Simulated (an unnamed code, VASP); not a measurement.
**One calculation of LuSe, two programs**

Contents of INCAR:

```
PREC = Accurate
ENCUT = 520
EDIFF = 1E-8
ISMEAR = -1
SIGMA = 0.02
LREAL = False
LASPH = True
NELM = 100
ALGO = Normal
ISIF = 2
LWAVE = False
LCHARG = False
GGA = PS
LEFG = True
NBANDS = 22
```

The input KPOINTS:

```
regular mesh
0
Gamma
  9 9 9
```

POSCAR

```
LuSe
1.0
   -0.0557600000      2.7601200000      2.7601200000
    2.7601200000     -0.0557600000      2.7601200000
    2.7601200000      2.7601200000     -0.0557600000
Lu Se
1 1
Direct
    0.0000000000      0.0000000000      0.0000000000
    0.5000000000      0.5000000000      0.5000000000
```

Input for the unnamed code:

```yaml
crystal:
  lattice:
    - [-0.05576, 2.76012, 2.76012]
    - [2.76012, -0.05576, 2.76012]
    - [2.76012, 2.76012, -0.05576]
  atoms:
    - { symbol: Lu, position: [0.0, 0.0, 0.0] }
    - { symbol: Se, position: [0.5, 0.5, 0.5] }
kpoints:
  mp_grid: { grid: [9, 9, 9] }
scf:
  occupations: { method: fermi_dirac, width: 0.02 }
hamiltonian:
  xc: pbesol
  pseudopotentials: { kind: all_electron, datasets: crystal }
output:
  forces: true
  stress: true
  eigenvalues: true
  efg: { contact_densities: true }
```

Change from the starting cell: equal xy, yz and zx shear strains of -2 %.

Alike in both runs: task electric field gradients; functional PBEsol; k mesh 9 × 9 × 9; occupations fermi-dirac, width 0.02 eV; no spin polarisation.

|  | VASP | unnamed code |
| --- | --- | --- |
| version | VASP 6.6.1 | unnamed code |
| potentials or method | VASP PAW PBE potentials, release 64 (Lu, Se), cutoff 520 eV | all-electron PAW with datasets made for the crystal, scalar-relativistic |

```tsv
	VASP	unnamed code	unnamed code less VASP
pressure (GPa)	-0.8	-1.2	-0.40
traceless stress, the component that is largest in VASP (GPa)	0.14	0.14	+0.002
size of Vzz on the site where it differs most (V/Å²)	4.0	1.7	-2.28
```

VASP's potentials were made for PBE, not for PBEsol. The unnamed code ran all-electron here, and VASP with PAW potentials.

Spin-orbit coupling is off throughout.

Cost of the runs:

- unnamed code: 25 s of wall time on 1 thread of an Intel Xeon 6975P-C (Granite Rapids), started by `dft run input.yaml --threads 1 --pin off --max-ram 3072MiB --backend cpu --events-out ev --progress --plain --runs-dir out`.

Each run was timed once on a shared host, so it is rough. A run may also have computed things that aren't shown. The unnamed code was a development build. These times show the scale of the cost.
